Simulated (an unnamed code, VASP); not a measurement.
# One calculation of La3Fe, two programs

```
La Fe
1.0
    -3.12526    3.12526    3.12526
     3.12526   -3.12526    3.12526
     3.12526    3.12526   -3.12526
La Fe
3 1
Direct
  0.00000 0.50000 0.50000
  0.50000 0.00000 0.50000
  0.50000 0.50000 0.00000
  0.00000 0.00000 0.00000
```

Alike in both runs: functional PBE; k mesh 4 × 4 × 4; occupations gaussian, width 0.1 eV; collinear spin.

The unnamed code relaxed the structure, and its values are those at the end. VASP's run is a single point on that final structure, the one shown.

|  | VASP | unnamed code |
| --- | --- | --- |
| version | VASP 6.6.1 | unnamed code |
| potentials or method | VASP PAW PBE potentials, release 64 (La, Fe) | scalar-relativistic, plane waves, PAW |
| plane-wave cutoff (eV) | 520 | 420 |
| valence electrons in the cell | 41 | 49 |

|  | VASP | unnamed code | unnamed code less VASP |
| --- | --- | --- | --- |
| gap on the k mesh at the Fermi level (eV) | none | none | - |
| pressure (GPa) | 0.0 | 0.0 | +0.02 |
| net moment per atom (μB) | 0.69 | 0.70 | +0.002 |
| size of the moment on the site where the two differ most (μB) | 2.81 | 2.91 | +0.100 |

Site moments also hang on the region over which each program counts them. A gap of «none» marks a metal or a gap that the smearing closes. VASP's potentials hold 41 valence electrons a cell and the unnamed code's 49, so a difference there can come from the potentials and not from the codes.

Spin-orbit coupling is off throughout.

Run times:

|  | unnamed code | VASP |
| --- | --- | --- |
| wall time | 31 s | not given |
| run on | 1 thread | 1 core |
| processor | Arm Neoverse V1 | virtual AMD Turin |
| launch command | `dft run input.yaml --threads 1 --pin off --max-ram 2560MiB --backend cpu --events-out ev --progress --plain --runs-dir out` | `mpirun -np 1 vasp_std > vasp.out` |

Each run was timed once on a host shared with other jobs, which can slow it. The unnamed code's time covers its whole relaxation, of 4 steps. The unnamed code was a development build. These times show the scale of the cost.
